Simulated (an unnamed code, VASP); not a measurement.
Na in VASP and in the unnamed code

Contents of INCAR:

```
SYSTEM = Na
  PREC = Accurate
  ENCUT = 520
  EDIFF = 1E-6
  ISMEAR = -1
  SIGMA = 0.08
  LREAL = .FALSE.
  LASPH = .TRUE.
  NELM = 100
  ALGO = Normal
  ISIF = 2
  LWAVE = .FALSE.
  LCHARG = .FALSE.
  GGA = CA
  NBANDS = 14
```

Contents of KPOINTS:

```
Automatic mesh
0
G
  10 10 10
  0 0 0
```

File POSCAR:

```
Na
1.0
    0.0000000000      3.2310461815      3.2310461815
    3.2310461815      0.0000000000      3.2310461815
    3.2310461815      3.2310461815      0.0000000000
Na
2
Direct
   -0.1250000000     -0.1250000000     -0.1250000000
    0.1250000000      0.1250000000      0.1250000000
```

Input for the unnamed code:

```yaml
crystal:
  lattice:
    - [0.0, 3.2310461815, 3.2310461815]
    - [3.2310461815, 0.0, 3.2310461815]
    - [3.2310461815, 3.2310461815, 0.0]
  atoms:
    - { symbol: Na, position: [-0.125, -0.125, -0.125] }
    - { symbol: Na, position: [0.125, 0.125, 0.125] }
kpoints:
  mp_grid: { grid: [10, 10, 10] }
scf:
  occupations: { method: fermi_dirac, width: 0.08 }
hamiltonian:
  xc: lda
  pseudopotentials: { kind: all_electron, lapw: { basis_error: 0.001 } }
output:
  forces: true
  stress: true
  eigenvalues: true
  populations: true
```

Change from the starting cell: volume scaled by 0.7, LAPW.

Alike in both runs: task single point; functional LDA; k mesh 10 × 10 × 10; occupations fermi-dirac, width 0.08 eV; no spin polarisation.

|  | VASP | unnamed code |
| --- | --- | --- |
| version | VASP 6.6.1 | unnamed code |
| potentials or method | VASP PAW LDA potentials, release 64 (Na_pv), cutoff 520 eV | all-electron LAPW, scalar-relativistic |

|  | VASP | unnamed code | unnamed code less VASP |
| --- | --- | --- | --- |
| pressure (GPa) | 2.4 | 2.4 | +0.03 |

LDA's correlation is that of Perdew and Zunger in VASP and of Perdew and Wang (1992) in the unnamed code. The unnamed code ran all-electron here, and VASP with PAW potentials.

Cost of the runs:

- unnamed code: 4.6 s of wall time on 1 thread of an Arm Neoverse V1, started by `dft run input.yaml --threads 1 --pin off --max-ram 2048MiB --backend cpu --events-out ev --progress --plain --runs-dir out`.

Each time is that of a single run on a host shared with other jobs, which can slow it. A run may also have computed things that aren't shown. The unnamed code was a development build.
